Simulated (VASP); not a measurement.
# La6N in VASP: a series of runs

Runs on La6N. Level: PBE. Tasks: single point, relaxation of cell and atoms.

All numbers are computed with VASP 6.6.1; they aren't measurements. Logs are shortened: lines on timing, memory, paths and dates and some standing lists are left out, and cuts for length are marked.

### Step 1. The cell of the first run

Symmetry: P-3m1, No. 164, trigonal system. The conventional cell has a = 3.708 Å, b = 3.708 Å, c = 19.009 Å, α = 90.00°, β = 90.00°, γ = 120.00°. La (site symmetry 3m) has 12 La at 3.65 to 3.77 Å within 4.8 Å. Within 3.4 Å of La (site symmetry 3m) lie 3 N at 2.57 Å. La (site symmetry 3m) has 12 La at 3.65 to 4.17 Å and 1 N at 4.99 Å within 5.0 Å. Within 3.4 Å of N (site symmetry -3m) lie 6 La at 2.57 Å.

### Step 2. Single point, PBE

File INCAR:

```
SYSTEM = La6N
ALGO     = Normal         ! electronic algorithm
EDIFF    = 1E-6           ! SCF threshold, eV
ENCUT    = 520            ! plane-wave cutoff, eV
GGA      = PE             ! functional
ISIF     = 2              ! what is computed and relaxed
ISMEAR   = 0              ! smearing method
LASPH    = .TRUE.         ! aspherical terms in the spheres
LCHARG   = .FALSE.        ! write CHGCAR
LREAL    = .FALSE.        ! projectors in reciprocal space
LWAVE    = .FALSE.        ! write WAVECAR
NBANDS   = 44             ! bands
NELM     = 80             ! most SCF steps
PREC     = Accurate       ! precision mode
SIGMA    = 0.1            ! smearing width, eV
```

File KPOINTS:

```
k-points
0
G
  12 12 2
  0 0 0
```

File POSCAR:

```
La6N
1.0
    3.7078350234      0.0000000000      0.0000000000
   -1.8539175117      3.2110793233      0.0000000000
    0.0000000000      0.0000000000     19.0085138272
La N
6 1
Direct
    0.6666666667      0.3333333333      0.4183347576
    0.3333333333      0.6666666667      0.5816652424
    0.3333333333      0.6666666667      0.0744350330
    0.6666666667      0.3333333333      0.9255649670
    0.0000000000      0.0000000000      0.7374751241
    0.0000000000      0.0000000000      0.2625248759
    0.0000000000      0.0000000000      0.0000000000
```

Potentials or basis: VASP PAW PBE potentials, release 64 (La, N).

On the command line:

```sh
$ cat potpaw_PBE.64/La/POTCAR potpaw_PBE.64/N/POTCAR > POTCAR
$ mpirun -np 1 vasp_std > vasp.out
```

OUTCAR:

```text
SYSTEM = La6N
   EDIFF = 1E-6
   ENCUT = 520
   GGA = PE
   ISIF = 2
   ISMEAR = 0
   LASPH = .TRUE.
   LREAL = .FALSE.
   NELM = 80
   PREC = Accurate

 ion  position               nearest neighbor table
   1  0.667  0.333  0.418-   6 3.65   6 3.65   6 3.65
   2  0.333  0.667  0.582-   5 3.65   5 3.65   5 3.65
   3  0.333  0.667  0.074-   7 2.57   7 2.57   7 2.57   4 3.55   4 3.55   4 3.55
   4  0.667  0.333  0.926-   7 2.57   7 2.57   7 2.57   3 3.55   3 3.55   3 3.55
   5  0.000  0.000  0.737-   2 3.65   2 3.65   2 3.65
   6  0.000  0.000  0.263-   1 3.65   1 3.65   1 3.65
   7  0.000  0.000  0.000-   3 2.57   4 2.57   3 2.57   4 2.57   4 2.57   3 2.57

  LATTYP: Found a hexagonal cell.
 ALAT       =     3.7078350234
 C/A-ratio  =     5.1265802570

  Lattice vectors:

 A1 = (   3.7078350234,   0.0000000000,   0.0000000000)
 A2 = (  -1.8539175117,   3.2110793233,   0.0000000000)
 A3 = (   0.0000000000,   0.0000000000,  19.0085138272)

Analysis of symmetry for initial positions (statically):
=====================================================================
 Subroutine PRICEL returns:
 Original cell was already a primitive cell.

 Routine SETGRP: Setting up the symmetry group for a
 hexagonal supercell.

 Subroutine GETGRP returns: Found 12 space group operations
 (whereof 12 operations were pure point group operations)
 out of a pool of 24 trial point group operations.

The static configuration has the point symmetry D_3d.

Analysis of symmetry for dynamics (positions and initial velocities):
=====================================================================
 Subroutine PRICEL returns:
 Original cell was already a primitive cell.

 Routine SETGRP: Setting up the symmetry group for a
 hexagonal supercell.

 Subroutine GETGRP returns: Found 12 space group operations
 (whereof 12 operations were pure point group operations)
 out of a pool of 24 trial point group operations.

The dynamic configuration has the point symmetry D_3d.

 Subroutine INISYM returns: Found 12 space group operations
 (whereof 12 operations are pure point group operations),
 and found     1 'primitive' translations

----------------------------------------------------------------------------------------

                                     Primitive cell

  volume of cell :     226.3183

  direct lattice vectors                    reciprocal lattice vectors
     3.707835023  0.000000000  0.000000000     0.269699162  0.155710884  0.000000000
    -1.853917512  3.211079323  0.000000000     0.000000000  0.311421768  0.000000000
     0.000000000  0.000000000 19.008513827     0.000000000  0.000000000  0.052608006

  length of vectors
     3.707835023  3.707835023 19.008513827     0.311421768  0.311421768  0.052608006

  position of ions in fractional coordinates (direct lattice)
     0.666666667  0.333333333  0.418334758
     0.333333333  0.666666667  0.581665242
     0.333333333  0.666666667  0.074435033
     0.666666667  0.333333333  0.925564967
     0.000000000  0.000000000  0.737475124
     0.000000000  0.000000000  0.262524876
     0.000000000  0.000000000  0.000000000

  ion indices of the primitive-cell ions
   primitive index   ion index
                 1           1
                 2           2
                 3           3
                 4           4
                 5           5
                 6           6
                 7           7

----------------------------------------------------------------------------------------

 KPOINTS: k-points

Automatic generation of k-mesh.
 Grid dimensions read from file:
 generate k-points for:   12   12    2

 Generating k-lattice:

  Cartesian coordinates                     Fractional coordinates (reciprocal lattice)
     0.022474930  0.012975907  0.000000000     0.083333333  0.000000000  0.000000000
     0.000000000  0.025951814  0.000000000     0.000000000  0.083333333  0.000000000
     0.000000000  0.000000000  0.026304003     0.000000000  0.000000000  0.500000000

  Length of vectors
     0.025951814  0.025951814  0.026304003

  Shift w.r.t. Gamma in fractional coordinates (k-lattice)
     0.000000000  0.000000000  0.000000000

 Subroutine IBZKPT returns following result:
 ===========================================

 Found     38 irreducible k-points:

 Following reciprocal coordinates:
            Coordinates               Weight
  0.000000  0.000000  0.000000      1.000000
  0.083333 -0.000000  0.000000      6.000000
  0.166667  0.000000  0.000000      6.000000
  0.250000  0.000000  0.000000      6.000000
  0.333333 -0.000000  0.000000      6.000000
  0.416667  0.000000  0.000000      6.000000
[... 16 lines left out ...]
  0.250000  0.000000  0.500000      6.000000
  0.333333 -0.000000  0.500000      6.000000
 [... further k-points ...]
   k-points           NKPTS =     38   k-points in BZ     NKDIM =     38   number of bands    NBANDS=     44
   number of dos      NEDOS =    301   number of ions     NIONS =      7
[... 37 lines left out ...]
  volume/ion in A,a.u.               =      32.33       218.18
  Fermi-wavevector in a.u.,A,eV,Ry     =   1.112383  2.102099 16.835799  1.237396
  Thomas-Fermi vector in A             =   2.248957
   LORBIT       =      0    0 simple, 1 ext, 2 COOP (PROOUT), +10 PAW based schemes
   GGA     = PE    functional components
   LHFCALC =     F    Hartree Fock is set to
   AEXX    =    0.0000 exact exchange contribution
   IVDW    =     0    specifies the selected vdW correction
   LEPSILON=     F    determine dielectric tensor
   LRPA    =     F    only Hartree local field effects (RPA)
 non-spin polarized calculation
 Gauss-broadening in eV      SIGMA  =   0.10
  energy-cutoff  :      520.00
  volume of cell :      226.32
 maximum number of plane-waves:      6129
 NGX is ok and might be reduce to    28

 number of electron      71.0000003 magnetization

 Free energy of the ion-electron system (eV)
  ---------------------------------------------------
  ext. energy  EPLUGINS =         0.00000000
  ---------------------------------------------------
  free energy    TOTEN  =       -40.30668629 eV

  energy without entropy =      -40.27089517  energy(sigma->0) =      -40.28879073

 E-fermi :   7.9312     XC(G=0):  -9.6510

 val. band max:        7.9270770320   @ k =   0.3333   0.3333   0.0000
 cond. band min:       7.9372728092   @ k =   0.3333   0.3333   0.0000
 fundamental gap:      0.0101957772
 Fermi energy:         7.9312017087

 k-point     1 :       0.0000    0.0000    0.0000
  band No.  band energies     occupation
      1     -24.9146      2.00000
      2     -24.8987      2.00000
      3     -24.7768      2.00000
      4     -24.7625      2.00000
      5     -24.6949      2.00000
      6     -24.5660      2.00000
[... 36 lines left out ...]
     43       9.4161      0.00000
     44       9.4370      0.00000

 k-point     2 :       0.0833   -0.0000    0.0000
  band No.  band energies     occupation
      1     -24.9030      2.00000
      2     -24.8881      2.00000
      3     -24.7657      2.00000
      4     -24.7509      2.00000
      5     -24.6877      2.00000
      6     -24.5583      2.00000
[... 36 lines left out ...]
     43       9.3525      0.00000
     44       9.5187      0.00000

 k-point     3 :       0.1667    0.0000    0.0000
  band No.  band energies     occupation
      1     -24.8711      2.00000
      2     -24.8589      2.00000
      3     -24.7382      2.00000
      4     -24.7155      2.00000
      5     -24.6680      2.00000
      6     -24.5379      2.00000
[... 36 lines left out ...]
     43       9.2424      0.00000
     44       9.4908      0.00000

 k-point     4 :       0.2500    0.0000    0.0000
  band No.  band energies     occupation
      1     -24.8265      2.00000
      2     -24.8181      2.00000
      3     -24.7026      2.00000
      4     -24.6621      2.00000
      5     -24.6419      2.00000
      6     -24.5113      2.00000
[... 882 lines left out ...]
     43       9.2092      0.00000
     44       9.3309      0.00000

 k-point    23 :       0.2500    0.0000    0.5000
  band No.  band energies     occupation
      1     -24.8263      2.00000
      2     -24.8184      2.00000
      3     -24.7022      2.00000
      4     -24.6629      2.00000
      5     -24.6414      2.00000
      6     -24.5113      2.00000
[... 36 lines left out ...]
     43       9.1008      0.00000
     44       9.3921      0.00000

 k-point    24 :       0.3333   -0.0000    0.5000
  band No.  band energies     occupation
      1     -24.7807      2.00000
      2     -24.7764      2.00000
      3     -24.6663      2.00000
      4     -24.6179      2.00000
      5     -24.6035      2.00000
      6     -24.4878      2.00000
[... 36 lines left out ...]
     43       9.2737      0.00000
     44       9.5019      0.00000

 [... further k-points ...]
[... 5 lines left out ...]
  --------------------------------------------------------------------------------------
  -------------------------------------------------------------------------------------
  Total        0.0402628      0.0402628      0.0560459      0.0000000      0.0000000     -0.0000000
  in kB        0.2850331      0.2850331      0.3967666      0.0000000      0.0000000     -0.0000000
  external PRESSURE =       0.3222776 kB  Pullay stress =       0.0000000 kB

 VOLUME and BASIS-vectors are now :
 -----------------------------------------------------------------------------
  energy-cutoff  :      520.00
  volume of cell :      226.32
      direct lattice vectors                 reciprocal lattice vectors
     3.707835023  0.000000000  0.000000000     0.269699162  0.155710884  0.000000000
    -1.853917512  3.211079323  0.000000000     0.000000000  0.311421768  0.000000000
     0.000000000  0.000000000 19.008513827     0.000000000  0.000000000  0.052608006

 POSITION                                       TOTAL-FORCE (eV/Angst)
 -----------------------------------------------------------------------------------
      1.85392      1.07036      7.95192         0.000000      0.000000      0.009003
     -0.00000      2.14072     11.05659        -0.000000     -0.000000     -0.009003
     -0.00000      2.14072      1.41490        -0.000000      0.000000     -0.010053
      1.85392      1.07036     17.59361         0.000000     -0.000000      0.010053
      0.00000      0.00000     14.01831         0.000000     -0.000000      0.013605
      0.00000      0.00000      4.99021         0.000000      0.000000     -0.013605
      0.00000      0.00000      0.00000         0.000000      0.000000      0.000000
 -----------------------------------------------------------------------------------
    total drift:                                0.000000     -0.000000      0.000000

  FREE ENERGIE OF THE ION-ELECTRON SYSTEM (eV)
  ---------------------------------------------------
  free  energy   TOTEN  =       -40.3066862897 eV

  energy  without entropy=      -40.2708951676  energy(sigma->0) =      -40.28879073
```

Run time: 21 min. Hardware: 1 thread of Intel Xeon 8259CL, shared host; peak memory 0.53 GiB.

Results:

| Item | Value |
| --- | --- |
| Free energy | -40.3067 eV |
| Pressure | 0.0 GPa |
| Largest force | 0.014 eV/Å |
| Band gap on the k mesh | zero (an odd number of electrons rules out a gap without spin polarisation) |

Forces on the atoms (eV/Å):
```
La   0.000  0.000  0.009
La   0.000  0.000 -0.009
La   0.000  0.000 -0.010
La   0.000  0.000  0.010
La   0.000  0.000  0.014
La   0.000  0.000 -0.014
N    0.000  0.000  0.000
```

Caveat: spin-orbit coupling is left out, which moves the levels of the heavy elements.

### Step 3. Single point, PBE

This run uses another cell than the first one, of 32.46 Å³/atom.

File INCAR:

```
SYSTEM = La6N
PREC = Accurate ; ENCUT = 520
EDIFF = 1E-6 ; ISMEAR = 0
SIGMA = 0.2 ; LREAL = .False.
LASPH = .True. ; NELM = 100
ALGO = Normal ; ISIF = 2
LWAVE = .False. ; LCHARG = .False.
GGA = PE ; NBANDS = 44
```

File KPOINTS:

```
Automatic mesh
0
Gamma
  6 6 2
  0 0 0
```

File POSCAR:

```
La6N
1.0
    3.7266970311      0.0021769337     -0.0045803047
   -1.8615567520      3.2272393255     -0.0022363177
   -0.0245937679     -0.0263998700     18.8853380255
La N
6 1
Direct
    0.3328600728      0.6677647665      0.4178788435
    0.6698843474      0.3342271064      0.5825823936
    0.3337468753      0.6665928455      0.0743520454
    0.6642183114      0.3309158449      0.9250018450
    0.0023864796      0.0002579302      0.7385015983
   -0.0019224357      1.0015681849      0.2618702042
   -0.0011736508     -0.0013266785      0.9998130700
```

Potentials or basis: VASP PAW PBE potentials, release 64 (La, N).

On the command line:

```sh
$ cat potpaw_PBE.64/La/POTCAR potpaw_PBE.64/N/POTCAR > POTCAR
$ mpirun -np 1 vasp_std > vasp.out
```

It took 24 min on 1 thread of Intel Xeon 8259CL, shared host; peak memory 0.54 GiB.

The run converged. Its results:

```yaml
Free_energy: -40.4146 eV
Pressure: -0.1 GPa
Largest_force: 0.023 eV/Å
Band_gap_on_the_k_mesh: zero (an odd number of electrons rules out a gap without spin polarisation)
```

Forces on the atoms (eV/Å):
```
La   0.001  0.000  0.000
La  -0.004  0.000 -0.001
La  -0.003  0.000 -0.003
La   0.002  0.002  0.016
La   0.001  0.001  0.013
La   0.002 -0.003 -0.023
N    0.002  0.000 -0.001
```

Levels at points of the mesh, in eV from the Fermi level:
| k point | band 32 | band 33 | band 34 | band 35 | band 36 | band 37 | band 38 | band 39 | band 40 | band 41 |
| --- | --- | --- | --- | --- | --- | --- | --- | --- | --- | --- |
| (0.00, 0.00, 0.00) | -1.65 | -0.90 | -0.10 | 0.62 | 0.83 | 1.09 | 1.11 | 1.39 | 1.43 | 1.45 |
| (0.50, 0.00, 0.00) | -1.20 | -1.20 | -0.96 | -0.63 | -0.19 | 0.45 | 0.79 | 0.95 | 1.05 | 1.13 |
| (0.00, 0.50, 0.00) | -1.20 | -1.20 | -0.97 | -0.62 | -0.19 | 0.45 | 0.79 | 0.97 | 1.05 | 1.12 |
| (0.50, 0.50, 0.00) | -1.20 | -1.20 | -0.97 | -0.63 | -0.20 | 0.45 | 0.80 | 0.97 | 1.05 | 1.12 |
| (0.00, 0.00, 0.50) | -1.65 | -0.82 | -0.23 | 0.81 | 0.82 | 0.97 | 1.01 | 1.40 | 1.41 | 1.43 |
| (0.50, 0.00, 0.50) | -1.17 | -1.03 | -1.00 | -0.72 | -0.18 | 0.51 | 0.72 | 0.72 | 1.28 | 1.41 |
| (0.00, 0.50, 0.50) | -1.17 | -1.03 | -1.00 | -0.71 | -0.19 | 0.52 | 0.72 | 0.73 | 1.28 | 1.41 |
| (0.50, 0.50, 0.50) | -1.17 | -1.03 | -1.00 | -0.72 | -0.19 | 0.52 | 0.73 | 0.73 | 1.28 | 1.41 |

Caveat: spin-orbit coupling is left out, which moves the levels of the heavy elements.

### Step 4. Relaxation of cell and atoms, PBE

This run uses another cell than the first one, of 26.70 Å³/atom.

File INCAR:

```
  PREC = Accurate
  ENCUT = 1330
  EDIFF = 1E-7
  ISMEAR = 0
  SIGMA = 0.2
  LREAL = False
  LASPH = True
  NELM = 200
  ALGO = Normal
  ISIF = 3
  LWAVE = False
  LCHARG = False
  GGA = PE
  IBRION = 2
  NSW = 36
  EDIFFG = -0.08
  GGA_COMPAT = False
  NELMIN = 4
  LMAXMIX = 6
```

File KPOINTS:

```
Automatic mesh
0
Gamma
  5 5 1
```

File POSCAR:

```
La6N
1.0
    3.6500000000      0.0000000000      0.0000000000
   -1.8250000000      3.1609927200      0.0000000000
    0.0000000000      0.0000000000     16.2000000000
La N
6 1
Direct
    0.3333333300      0.6666666700      0.4167000000
    0.6666666700      0.3333333300      0.5833000000
    0.3333333300      0.6666666700      0.0833000000
    0.6666666700      0.3333333300      0.9167000000
    0.0000000000      0.0000000000      0.7500000000
    0.0000000000      0.0000000000      0.2500000000
    0.0000000000      0.0000000000      0.0000000000
```

Potentials or basis: VASP PAW PBE potentials, release 64 (La, N_h).

On the command line:

```sh
$ cat potpaw_PBE.64/La/POTCAR potpaw_PBE.64/N_h/POTCAR > POTCAR
$ mpirun -np 1 vasp_std > vasp.out
```

It took 52 min on 1 thread of Intel Xeon 6975P-C (Granite Rapids), shared host; peak memory 1 GiB.

It converged, with:

```yaml
Free_energy: -40.2593 eV
Relaxed_volume: 32.71 Å³/atom
Relaxed_cell: a = 3.763 Å, b = 3.763 Å, c = 18.673 Å, α = 90.00°, β = 90.00°, γ = 120.00°
Space_group_after_relaxing_to_0.1_Å: P-3m1 (No. 164)
Energy_gained_by_relaxing: 154.5 meV/atom
Ionic_steps: 14
Pressure_after_relaxing: 0.0 GPa
Largest_force_after_relaxing: 0.076 eV/Å
Band_gap_on_the_k_mesh: zero (an odd number of electrons rules out a gap without spin polarisation)
```

Forces on the atoms (eV/Å):
```
La   0.000  0.000  0.076
La   0.000  0.000 -0.076
La   0.000  0.000 -0.018
La   0.000  0.000  0.018
La   0.000  0.000  0.007
La   0.000  0.000 -0.007
N    0.000  0.000  0.000
```

Stress tensor (GPa, compression positive):
```
-0.17  0.00  0.00
 0.00 -0.17  0.00
 0.00  0.00  0.29
```

Step by step:
| step | energy change (eV) | largest force (eV/Å) | pressure (GPa) | volume (Å³) |
| --- | --- | --- | --- | --- |
| 1 | 0.0000 | 0.3461 | 7.09 | 186.91 |
| 2 | -0.7473 | 1.0132 | -0.34 | 220.65 |
| 3 | -0.7473 | 1.0129 | -0.34 | 220.64 |
| 4 | -0.8917 | 0.7653 | -0.24 | 222.46 |
| 5 | -1.0428 | 0.2620 | 0.12 | 226.01 |
| 6 | -1.0473 | 0.2367 | 0.31 | 226.69 |
| 7 | -1.0606 | 0.1843 | -0.30 | 230.29 |
| 8 | -1.0607 | 0.1814 | -0.25 | 230.47 |
| 9 | -1.0609 | 0.1758 | -0.30 | 230.84 |
| 10 | -1.0686 | 0.1577 | 0.02 | 229.05 |
| 11 | -1.0696 | 0.2375 | 0.24 | 227.83 |
| 12 | -1.0745 | 0.1888 | 0.19 | 227.80 |
| 13 | -1.0809 | 0.0932 | 0.20 | 227.70 |
| 14 | -1.0817 | 0.0760 | -0.01 | 228.99 |

Final structure:
```
CELL_PARAMETERS angstrom
3.76304 0.00000 0.00000
-1.88152 3.25888 0.00000
0.00000 0.00000 18.67311
ATOMIC_POSITIONS crystal
La 0.33333 0.66667 0.41614
La 0.66667 0.33333 0.58386
La 0.33333 0.66667 0.07456
La 0.66667 0.33333 0.92544
La 0.00000 0.00000 0.73833
La 0.00000 0.00000 0.26167
N 0.00000 0.00000 0.00000
```

Levels at points of the mesh, in eV from the Fermi level:
```tsv
k point	band 32	band 33	band 34	band 35	band 36	band 37	band 38	band 39	band 40	band 41
(0.00, 0.00, 0.00)	-1.66	-0.88	-0.05	0.66	0.89	1.16	1.17	1.30	1.30	1.42
```

Caveat: the k points lie up to 0.39 Å⁻¹ apart in the final cell, too coarse for converged energies and pressures of a metal; the volume moved by over 15 % at a fixed basis, so the end points are rough; spin-orbit coupling is left out, which moves the levels of the heavy elements; the relaxation stopped at a loose force limit of 0.08 eV/Å, so its end isn't a converged minimum.

### Step 5. Overview

```tsv
task	potentials or basis	cell	k mesh	cutoff (eV)	smearing	gap on the mesh (eV)	pressure (GPa)	largest force (eV/Å)
single point	VASP PAW PBE potentials, release 64 (La, N)	a = 3.708, b = 3.708, c = 19.009 Å, angles 90.0, 90.0, 120.0°, 7 atoms, atomic positions A	12 × 12 × 2	520	gaussian 0.1 eV	none	0.0	0.01
single point	VASP PAW PBE potentials, release 64 (La, N)	a = 3.727, b = 3.726, c = 18.885 Å, angles 90.1, 90.1, 119.9°, 7 atoms, atomic positions B	6 × 6 × 2	520	gaussian 0.2 eV	none	-0.1	0.02
relaxation of cell and atoms	VASP PAW PBE potentials, release 64 (La, N_h)	relaxed from a = 3.650, b = 3.650, c = 16.200 Å, angles 90.0, 90.0, 120.0°, 7 atoms, atomic positions C	5 × 5 × 1	1330	gaussian 0.2 eV	none	0.0	0.08
```

Alike in all rows: level PBE; no spin polarisation.

Caveats: some runs use coarse meshes; spin-orbit coupling is left out, which moves the levels of the heavy elements; the volume moved by over 15 % at a fixed basis, so the end points are rough (at least some runs); the relaxation stopped at a loose force limit of 0.08 eV/Å, so its end isn't a converged minimum (at least some runs).

Absolute energies hang on the potentials; compare differences alone.

The gap in the log of VASP goes by the Fermi energy; the results here count the filled bands.